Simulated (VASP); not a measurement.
Runs of VASP 6.6.1 on CaF2. The structure is that of space group Fm-3m (No. 225), or close to it. The cells are those of the table. 

| task | cell | k mesh | smearing | gap on the mesh (eV) | pressure (GPa) | relaxed volume (Å³/atom) |
| --- | --- | --- | --- | --- | --- | --- |
| relaxation of cell and atoms | relaxed from a = 3.863 Å, angles 60.0°, 3 atoms | 6 × 6 × 6 | gaussian 0.02 eV | 7.11 | 0.0 | 13.97 |
| single point | a = 3.897 Å, angles 60.0°, 3 atoms | 8 × 8 × 8 | gaussian 0.01 eV | 7.12 | 0.2 | - |
| relaxation of cell and atoms | relaxed from a = 3.897 Å, angles 60.0°, 3 atoms | 8 × 8 × 8 | gaussian 0.01 eV | 7.11 | 0.0 | 13.97 |
| single point | a = 3.863 Å, angles 60.0°, 3 atoms | 6 × 6 × 6 | gaussian 0.1 eV | (a) | 2.4 | - |
| single point | a = 3.897 Å, angles 60.0°, 3 atoms | 6 × 6 × 6 | gaussian 0.02 eV | 7.12 | 0.2 | - |

Alike in all rows: level PBE; potentials or basis VASP PAW PBE potentials, release 64 (Ca_sv, F); no spin polarisation; cutoff (eV) 600.

Problem. Estimate the missing entries.

Solution. (a) 7.28.

A k mesh can miss the band edges.

Wall times with 3 atoms in the input: PBE single point (3 runs), 25 to 37 s each; PBE cell relaxation (2 runs), 41 to 88 s each. They ran on one MPI rank of Intel Xeon 8259CL. Launch command: `mpirun -np 1 vasp_std > vasp.out`. Each time covers all that its run computed. The hosts were shared, so the times are rough.
